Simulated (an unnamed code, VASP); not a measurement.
**Two plane-wave programs on Cd**

```
Cd
1.0
     2.97887    0.00000    0.00000
    -1.48944    2.57978    0.00000
     0.00000    0.00000    5.75809
Cd
2
Direct
  0.33333 0.66667 0.25000
  0.66667 0.33333 0.75000
```

Change from the starting cell: strain +0.000 along x and y, +0.025 along z, atoms carried along.

Alike in both runs: task single point; functional PBE; k mesh 18 × 18 × 8; occupations gaussian, width 0.15 eV; no spin polarisation.

|  | VASP | unnamed code |
| --- | --- | --- |
| version | VASP 6.6.1 | unnamed code |
| potentials or method | VASP PAW PBE potentials, release 64 (Cd) | scalar-relativistic, plane waves, PAW |
| plane-wave cutoff (eV) | 500 | 420 |
| valence electrons in the cell | 24 | 40 |

```tsv
	VASP	unnamed code	unnamed code less VASP
gap on the k mesh at the Fermi level (eV)	none	none	-
pressure (GPa)	2.1	1.8	-0.32
traceless stress, the component that is largest in VASP (GPa)	-0.69	-0.55	+0.142
```

A gap of «none» marks a metal or a gap that the smearing closes. VASP's potentials hold 24 valence electrons a cell and the unnamed code's 40, so a difference there can come from the potentials and not from the codes.

How long it took:

|  | VASP | unnamed code |
| --- | --- | --- |
| wall time | not given | 8.1 s |
| run on | 1 core | 1 thread |
| processor | Intel Xeon Platinum 8488C (Sapphire Rapids) | Arm Neoverse V2 |
| launch command | `mpirun -np 1 vasp_std > vasp.out` | `dft run input.yaml --threads 1 --pin off --max-ram 2560MiB --backend cpu --events-out ev --progress --plain --runs-dir out` |

Each run was timed once on a host shared with other jobs, which can slow it. A time includes anything else that the run computed. The unnamed code was a development build. These times show the scale of the cost.
